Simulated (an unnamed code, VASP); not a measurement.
Two plane-wave programs on CoO

```
Co O
1.0
     1.60222    0.92504    2.56647
    -1.60222    0.92504    2.56647
     0.00000   -1.85008    2.56647
Co O
1 1
Cartesian
  0.0000 0.0000 7.6915
  0.0000 0.0000 5.7824
```

Alike in both runs: functional r2SCAN; k mesh 6 × 6 × 6; occupations fermi-dirac, width 0.05 eV; collinear spin.

```csv
,VASP,unnamed code
version,VASP 6.6.1,unnamed code
potentials or method,"VASP PAW PBE potentials, release 64 (Co_sv, O)",unnamed-code PAW
plane-wave cutoff (eV),770,500
valence electrons in the cell,23,23
task,single point,projected density of states
```

The unnamed code gave:

- gap on the k mesh at the Fermi level (eV): 0.11
- least direct gap on the mesh (eV): 0.26
- pressure (GPa): 4.2
- traceless stress, the component that is largest in VASP (GPa): 4.45
- net moment per atom (μB): 1.50
- size of the moment on the site where the two differ most (μB): 2.41

Problem. Estimate VASP's values.

Solution. gap on the k mesh at the Fermi level (eV): 0.11; least direct gap on the mesh (eV): 0.28; pressure (GPa): 3.8; traceless stress, the component that is largest in VASP (GPa): 4.46; net moment per atom (μB): 1.50; size of the moment on the site where the two differ most (μB): 2.53.

VASP's potentials were made for PBE, not for r2SCAN. Site moments also hang on the region over which each program counts them. The functional is the same, so the differences come from potentials, cutoffs and numerics.

Noted on the unnamed code's run: the magnetic or orbital state may not be the lowest.

How long it took:

- unnamed code: 7.9 s of wall time on 2 threads of an AMD EPYC 7R43 (Zen 3), started by `dft run input.yaml --threads 2 --pin off --max-ram 5632MiB --backend cpu --events-out ev --progress --plain --runs-dir out`.

Each time is that of a single run on a host shared with other jobs, which can slow it. A time includes anything else that the run computed. The unnamed code was a development build.
